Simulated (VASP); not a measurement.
**Na3HSe: single point with LDA**

Crystal: Na3HSe.

```
CELL_PARAMETERS angstrom
4.68007 0.00000 0.00000
0.00000 4.68007 0.00000
0.00000 0.00000 4.68007
ATOMIC_POSITIONS crystal
Se 0.00000 0.00000 0.00000
H 0.50000 0.50000 0.50000
Na 0.50000 0.50000 0.00000
Na 0.50000 0.00000 0.50000
Na 0.00000 0.50000 0.50000
```

- Program: VASP 6.6.1
- Task: single point
- Functional: LDA
- Potentials or basis: VASP PAW LDA potentials, release 64 (Se, H, Na_pv)
- Cutoff: 500 eV
- k mesh: 4 × 4 × 4
- Occupations: gaussian, width 0.05 eV
- Spin: no spin polarisation
- Dipole correction: no
- Further INCAR settings: ALGO = Normal; EDIFF = 1e-06; NBANDS = 22

```
Pressure               : -4.0 GPa
Band gap on the k mesh : 2.29 eV (least direct gap 2.43 eV)
```

Levels at points of the mesh, in eV from the valence-band top:
```
           k point  band 11  band 12  band 13  band 14  band 15  band 16  band 17  band 18
(0.00, 0.00, 0.00)    -2.73    -0.31    -0.31    -0.31     3.80     4.80     4.80     6.62
(0.50, 0.00, 0.00)    -3.09    -0.47    -0.14    -0.14     2.29     5.36     5.36     5.55
(0.50, 0.50, 0.00)    -2.18    -1.51    -1.51     0.00     4.52     5.38     5.38     5.59
(0.50, 0.50, 0.50)    -1.81    -1.10    -1.10    -1.10     3.15     3.15     3.15     8.25
```

It took 11 s on 1 thread of Intel Xeon 8481C, on a shared host, peak memory 0.18 GiB.

Caveat: the cell stands under tension. A k mesh can miss the band edges.
